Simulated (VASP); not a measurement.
# Li3V3Sb2 (R-3m) in VASP: a series of runs

Runs on Li3V3Sb2. Level: PBE. Tasks: single point, relaxation of cell and atoms.

Everything below comes from runs of VASP 6.6.1. Logs are shortened: lines on timing, memory, paths and dates and some standing lists are left out, and cuts for length are marked.

**1. The cell of the first run**

Symmetry: R-3m, No. 166, trigonal system. Conventional cell: a = 4.852 Å, b = 4.852 Å, c = 18.360 Å, α = 90.00°, β = 90.00°, γ = 120.00°. V (site symmetry -3m) has 6 Sb at 2.95 Å and 6 V at 3.32 Å and 6 Li at 3.37 Å within 3.9 Å. Within 3.4 Å of V (site symmetry 3m) lie 4 V at 2.57 to 3.32 Å and 4 Sb at 2.70 to 2.93 Å and 6 Li at 2.74 Å. Within 3.2 Å of Li (site symmetry 2/m) lie 4 Li at 2.43 Å and 2 Sb at 2.55 Å and 4 V at 2.74 Å. Within 3.4 Å of Sb (site symmetry 3m) lie 3 Li at 2.55 Å and 7 V at 2.70 to 2.95 Å and 3 Sb at 3.36 Å.

**2. Single point, PBE**

Contents of INCAR:

```
  ALGO = Normal
  EDIFF = 1E-6
  ENCUT = 750
  GGA = PE
  GGA_COMPAT = False
  ISIF = 2
  ISMEAR = -1
  LASPH = True
  LCHARG = False
  LREAL = False
  LWAVE = False
  NBANDS = 39
  NELM = 120
  PREC = Accurate
  SIGMA = 0.1
```

Contents of KPOINTS:

```
k-points
0
Gamma
  5 5 5
```

Contents of POSCAR:

```
Li3V3Sb2
1.0
    4.8515314089     -0.0000002666     -0.0000001330
   -2.4257654735      4.2015495807     -0.0000000487
   -2.4257654597      1.4005167836      6.1199305184
V Li Sb
3 3 2
Direct
    0.5000000000      0.5000000000      0.5000000000
    0.0699755790      0.9300244210      0.2099267370
    0.9300244210      0.0699755790      0.7900732630
    0.5000000000      0.0000000000      0.0000000000
    0.0000000000      0.5000000000      0.0000000000
    0.5000000000      0.5000000000      0.0000000000
    0.2169583930      0.7830416070      0.6508751791
    0.7830416070      0.2169583930      0.3491248209
```

Potentials or basis: VASP PAW PBE potentials, release 64 (V_sv, Li_sv, Sb).

On the command line:

```
> cat potpaw_PBE.64/V_sv/POTCAR potpaw_PBE.64/Li_sv/POTCAR potpaw_PBE.64/Sb/POTCAR > POTCAR
> mpirun -np 1 vasp_std > vasp.out
```

OUTCAR:

```text
EDIFF = 1E-6
   ENCUT = 750
   GGA = PE
   ISIF = 2
   ISMEAR = -1
   LASPH = True
   LREAL = False
   NELM = 120
   PREC = Accurate

 ion  position               nearest neighbor table
   1  0.500  0.500  0.500-   8 2.95   7 2.95   7 2.95   8 2.95   7 2.95   8 2.95
   2  0.070  0.930  0.210-   3 2.57   7 2.70   5 2.74   4 2.74   4 2.74   5 2.74   6 2.74   6 2.74
                             8 2.93   8 2.93   8 2.93
   3  0.930  0.070  0.790-   2 2.57   8 2.70   5 2.74   4 2.74   4 2.74   5 2.74   6 2.74   6 2.74
                             7 2.93   7 2.93   7 2.93
   4  0.500  0.000  0.000-   6 2.43   6 2.43   5 2.43   5 2.43   7 2.55   8 2.55   3 2.74   2 2.74
                             3 2.74   2 2.74
   5  0.000  0.500  0.000-   6 2.43   6 2.43   4 2.43   4 2.43   7 2.55   8 2.55   3 2.74   2 2.74
                             3 2.74   2 2.74
   6  0.500  0.500  0.000-   4 2.43   4 2.43   5 2.43   5 2.43   7 2.55   8 2.55   3 2.74   2 2.74
                             3 2.74   2 2.74
   7  0.217  0.783  0.651-   5 2.55   4 2.55   6 2.55   2 2.70   3 2.93   3 2.93   3 2.93   1 2.95
                             1 2.95   1 2.95   8 3.36   8 3.36   8 3.36
   8  0.783  0.217  0.349-   5 2.55   4 2.55   6 2.55   3 2.70   2 2.93   2 2.93   2 2.93   1 2.95
                             1 2.95   1 2.95   7 3.36   7 3.36   7 3.36

  LATTYP: Found a trigonal (rhomboedric) cell.
 ALAT       =     6.7304780571
 COS(alpha) =     0.7402019580

  Lattice vectors:

 A1 = (   0.0000000138,  -2.8010327971,   6.1199305671)
 A2 = (   2.4257659492,   1.4005165170,   6.1199303854)
 A3 = (  -2.4257654597,   1.4005167836,   6.1199305184)

Analysis of symmetry for initial positions (statically):
=====================================================================
 Subroutine PRICEL returns:
 Original cell was already a primitive cell.

 Routine SETGRP: Setting up the symmetry group for a
 trigonal (rhombohedral) supercell.

 Subroutine GETGRP returns: Found 12 space group operations
 (whereof 12 operations were pure point group operations)
 out of a pool of 12 trial point group operations.

The static configuration has the point symmetry D_3d.

Analysis of symmetry for dynamics (positions and initial velocities):
=====================================================================
 Subroutine PRICEL returns:
 Original cell was already a primitive cell.

 Routine SETGRP: Setting up the symmetry group for a
 trigonal (rhombohedral) supercell.

 Subroutine GETGRP returns: Found 12 space group operations
 (whereof 12 operations were pure point group operations)
 out of a pool of 12 trial point group operations.

The dynamic configuration has the point symmetry D_3d.

 Subroutine INISYM returns: Found 12 space group operations
 (whereof 12 operations are pure point group operations),
 and found     1 'primitive' translations

----------------------------------------------------------------------------------------

                                     Primitive cell

  volume of cell :     124.7484

  direct lattice vectors                    reciprocal lattice vectors
     4.851531409 -0.000000267 -0.000000133     0.206120492  0.119003707  0.054466841
    -2.425765473  4.201549581 -0.000000049     0.000000012  0.238007432 -0.054466856
    -2.425765460  1.400516784  6.119930518     0.000000004  0.000000004  0.163400549

  length of vectors
     4.851531409  4.851531409  6.730478057     0.244160144  0.244160144  0.163400549

  position of ions in fractional coordinates (direct lattice)
     0.500000000  0.500000000  0.500000000
     0.069975579  0.930024421  0.209926737
     0.930024421  0.069975579  0.790073263
     0.500000000  1.000000000  0.000000000
     1.000000000  0.500000000  0.000000000
     0.500000000  0.500000000  0.000000000
     0.216958393  0.783041607  0.650875179
     0.783041607  0.216958393  0.349124821

  ion indices of the primitive-cell ions
   primitive index   ion index
                 1           1
                 2           2
                 3           3
                 4           4
                 5           5
                 6           6
                 7           7
                 8           8

----------------------------------------------------------------------------------------

 KPOINTS: k-points

Automatic generation of k-mesh.
 Grid dimensions read from file:
 generate k-points for:    5    5    5

 Generating k-lattice:

  Cartesian coordinates                     Fractional coordinates (reciprocal lattice)
     0.041224098  0.023800741  0.010893368     0.200000000 -0.000000000  0.000000000
     0.000000002  0.047601486 -0.010893371    -0.000000000  0.200000000  0.000000000
     0.000000001  0.000000001  0.032680110     0.000000000  0.000000000  0.200000000

  Length of vectors
     0.048832029  0.048832029  0.032680110

  Shift w.r.t. Gamma in fractional coordinates (k-lattice)
     0.000000000  0.000000000  0.000000000

 Subroutine IBZKPT returns following result:
 ===========================================

 Found     19 irreducible k-points:

 Following reciprocal coordinates:
            Coordinates               Weight
  0.000000  0.000000  0.000000      1.000000
  0.200000 -0.000000 -0.000000      6.000000
  0.400000 -0.000000 -0.000000      6.000000
  0.200000  0.200000 -0.000000      6.000000
  0.400000  0.200000 -0.000000     12.000000
 -0.400000  0.200000  0.000000     12.000000
[... 11 lines left out ...]
 -0.000000 -0.000000  0.400000      2.000000
  0.200000 -0.000000  0.400000      6.000000
   k-points           NKPTS =     19   k-points in BZ     NKDIM =     19   number of bands    NBANDS=     39
   number of dos      NEDOS =    301   number of ions     NIONS =      8
   total plane-waves  NPLWV = 138240
   dimension x,y,z NGX =    48 NGY =   48 NGZ =   60
   dimension x,y,z NGXF=    96 NGYF=   96 NGZF=  120
   ions per type =               3   3   2
   NGX,Y,Z   is equivalent  to a cutoff of  16.45, 16.45, 14.82 a.u.
   NGXF,Y,Z  is equivalent  to a cutoff of  32.90, 32.90, 29.64 a.u.
 SYSTEM =  unknown system
   PREC   = accura    normal or accurate (medium, high low for compatibility)
   ISTART =      0    job   : 0-new  1-cont  2-samecut
   ICHARG =      2    charge: 1-file 2-atom 10-const
   ISPIN  =      1    spin polarized calculation?
   LNONCOLLINEAR =      F non collinear calculations
   LSORBIT =      F    spin-orbit coupling
   LASPH  =      T    aspherical Exc in radial PAW
   ENCUT  =  750.0 eV  55.12 Ry    7.42 a.u.  10.83 10.83 15.03*2*pi/ulx,y,z
   NELM   =    120;   NELMIN=  2; NELMDL= -5     # of ELM steps
   EDIFF  = 0.1E-05   stopping-criterion for ELM
   LREAL  =      F    real-space projection
   EDIFFG = 0.1E-04   stopping-criterion for IOM
   NSW    =      0    number of steps for IOM
   IBRION =     -1    ionic relax: 0-MD 1-quasi-New 2-CG
   NFREE  =      0    steps in history (QN), initial steepest desc. (CG)
   ISIF   =      2    stress and relaxation
   ISYM   =      2    0-nonsym 1-usesym 2-fastsym
   POTIM  = 0.5000    time-step for ionic-motion
   TEBEG  =    0.0;   TEEND  =   0.0 temperature during run
   PSTRESS=    0.0 pullay stress
   NELECT =      58.0000    total number of electrons
   NUPDOWN=      -1.0000    fix difference up-down
   EMIN   =  10.00;   EMAX   =-10.00  energy-range for DOS
   EFERMI =   0.00;   METHOD = LEGACY
   ISMEAR =    -1;   SIGMA  =   0.10  broadening in eV -4-tet -1-fermi 0-gaus
   EFERMI_NEDOS =   21; number of points for ismear=-14 and -15
   IALGO  =     38    algorithm
   IMIX   =      4    mixing-type and parameters
     AMIX     =   0.40;   BMIX     =  1.00
     AMIX_MAG =   1.60;   BMIX_MAG =  1.00
  volume/ion in A,a.u.               =      15.59       105.23
  Fermi-wavevector in a.u.,A,eV,Ry     =   1.268253  2.396651 21.884503  1.608466
  Thomas-Fermi vector in A             =   2.401358
   LORBIT       =      0    0 simple, 1 ext, 2 COOP (PROOUT), +10 PAW based schemes
   GGA     = PE    functional components
   LHFCALC =     F    Hartree Fock is set to
   AEXX    =    0.0000 exact exchange contribution
   IVDW    =     0    specifies the selected vdW correction
   LEPSILON=     F    determine dielectric tensor
   LRPA    =     F    only Hartree local field effects (RPA)
 non-spin polarized calculation
  energy-cutoff  :      750.00
  volume of cell :      124.75
 maximum number of plane-waves:      5831
 NGX is ok and might be reduce to    48

 number of electron      57.9999997 magnetization

 Free energy of the ion-electron system (eV)
  ---------------------------------------------------
  ext. energy  EPLUGINS =         0.00000000
  ---------------------------------------------------
  free energy    TOTEN  =       -38.99523123 eV

  energy without entropy =      -38.72974034  energy(sigma->0) =      -38.86248579

 E-fermi :   7.6957     XC(G=0): -10.8071

 val. band max:        7.6773422705   @ k =   0.2000  -0.4000   0.2000
 cond. band min:       7.7129533863   @ k =  -0.4000   0.2000   0.0000
 fundamental gap:      0.0356111159
 Fermi energy:         7.6956816874

 k-point     1 :       0.0000    0.0000    0.0000
  band No.  band energies     occupation
      1     -56.6796      2.00000
      2     -56.3915      2.00000
      3     -56.3468      2.00000
      4     -37.6597      2.00000
      5     -37.5523      2.00000
      6     -37.5523      2.00000
[... 31 lines left out ...]
     38       9.7455      0.00000
     39      10.0064      0.00000

 k-point     2 :       0.2000   -0.0000   -0.0000
  band No.  band energies     occupation
      1     -56.6795      2.00000
      2     -56.3915      2.00000
      3     -56.3468      2.00000
      4     -37.6508      2.00000
      5     -37.5614      2.00000
      6     -37.5524      2.00000
[... 703 lines left out ...]
     38       9.8775      0.00000
     39       9.8775      0.00000

 k-point    19 :       0.2000   -0.0000    0.4000
  band No.  band energies     occupation
      1     -56.6795      2.00000
      2     -56.3914      2.00000
      3     -56.3468      2.00000
      4     -37.6508      2.00000
      5     -37.5614      2.00000
      6     -37.5524      2.00000
[... 31 lines left out ...]
     38       9.9536      0.00000
     39      10.4524      0.00000

------------------------ aborting loop because EDIFF is reached ----------------------------------------

  FORCE on cell =-STRESS in cart. coord.  units (eV):
  Direction    XX          YY          ZZ          XY          YZ          ZX
  --------------------------------------------------------------------------------------
  -------------------------------------------------------------------------------------
  Total        0.0133073      0.0133073      0.0265317      0.0000000      0.0000000      0.0000000
  in kB        0.1709087      0.1709087      0.3407545      0.0000000      0.0000000      0.0000000
  external PRESSURE =       0.2275240 kB  Pullay stress =       0.0000000 kB

 VOLUME and BASIS-vectors are now :
 -----------------------------------------------------------------------------
  energy-cutoff  :      750.00
  volume of cell :      124.75
      direct lattice vectors                 reciprocal lattice vectors
     4.851531409 -0.000000267 -0.000000133     0.206120492  0.119003707  0.054466841
    -2.425765473  4.201549581 -0.000000049     0.000000012  0.238007432 -0.054466856
    -2.425765460  1.400516784  6.119930518     0.000000004  0.000000004  0.163400549

 POSITION                                       TOTAL-FORCE (eV/Angst)
 -----------------------------------------------------------------------------------
      0.00000      2.80103      3.05997        -0.000000      0.000000     -0.000000
     -2.42577      4.20155      1.28474         0.000000      0.000000      0.005968
      2.42577      1.40052      4.83519        -0.000000     -0.000000     -0.005968
      2.42577     -0.00000     -0.00000        -0.000000      0.000000     -0.000000
     -1.21288      2.10077     -0.00000        -0.000000     -0.000000     -0.000000
      1.21288      2.10077     -0.00000        -0.000000     -0.000000     -0.000000
     -2.42577      4.20155      3.98331        -0.000000     -0.000000     -0.015282
      2.42577      1.40052      2.13662         0.000000      0.000000      0.015282
 -----------------------------------------------------------------------------------
    total drift:                               -0.000000      0.000000      0.000000

  FREE ENERGIE OF THE ION-ELECTRON SYSTEM (eV)
  ---------------------------------------------------
  free  energy   TOTEN  =       -38.9952312294 eV

  energy  without entropy=      -38.7297403421  energy(sigma->0) =      -38.86248579
```

Run time: 5.1 min. Hardware: 1 thread of Oxide Virtual Turin-like, shared host; peak memory 0.4 GiB.

Results:

| Property | Result |
| --- | --- |
| Free energy | -38.9952 eV |
| Pressure | 0.0 GPa |
| Largest force | 0.015 eV/Å |
| Band gap on the k mesh | zero (bands 29 and 30 overlap by 0.57 eV) |

Forces on the atoms (eV/Å):
```
V    0.000  0.000  0.000
V    0.000  0.000  0.006
V    0.000  0.000 -0.006
Li   0.000  0.000  0.000
Li   0.000  0.000  0.000
Li   0.000  0.000  0.000
Sb   0.000  0.000 -0.015
Sb   0.000  0.000  0.015
```

Levels at points of the mesh, in eV from the Fermi level:
```
           k point  band 25  band 26  band 27  band 28  band 29  band 30  band 31  band 32  band 33  band 34
(0.00, 0.00, 0.00)    -0.96    -0.85    -0.79    -0.79    -0.11     0.43     0.67     0.67     1.39     1.39
```

Caveat: spin-orbit coupling is left out, which moves the levels of the heavy elements.

(Continued in part 2 of 2.)

The gap in the log of VASP goes by the Fermi energy; the results here count the filled bands.